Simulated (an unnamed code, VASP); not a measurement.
# CaO: VASP beside the unnamed code

```
Ca O
1.0
     0.00000    2.41537    2.41537
     2.41537    0.00000    2.41537
     2.41537    2.41537    0.00000
Ca O
1 1
Direct
  0.00000 0.00000 0.00000
  0.50000 0.50000 0.50000
```

Alike in both runs: task relaxation of cell and atoms; functional PBE; k mesh 8 × 8 × 8; no spin polarisation.

|  | VASP | unnamed code |
| --- | --- | --- |
| version | VASP 6.6.1 | unnamed code |
| potentials or method | VASP PAW PBE potentials, release 64 (Ca_sv, O) | scalar-relativistic, plane waves, PAW |
| plane-wave cutoff (eV) | 600 | 420 |
| occupations | gaussian, width 0.01 eV | fixed |
| valence electrons in the cell | 16 | 16 |

|  | VASP | unnamed code | unnamed code less VASP |
| --- | --- | --- | --- |
| gap on the k mesh at the Fermi level, each at its own relaxed structure (eV) | 3.64 | 3.66 | +0.016 |
| relaxed volume (Å³/atom) | 14.15 | 14.09 | -0.061 |
| relaxed length of the cell vector where the two differ most in proportion (Å) | 3.421 | 3.416 | -0.0049 |

Time and hardware:

- unnamed code: 2 s of wall time on 1 thread of an Intel Xeon at 2.7 GHz, started by `dft run input.yaml --threads 1 --pin off --max-ram 2560MiB --backend cpu --events-out ev --progress --plain --runs-dir out`.

Each run was timed once on a host shared with other jobs, which can slow it. The unnamed code's time covers its whole relaxation, of 2 steps. The unnamed code was a development build.
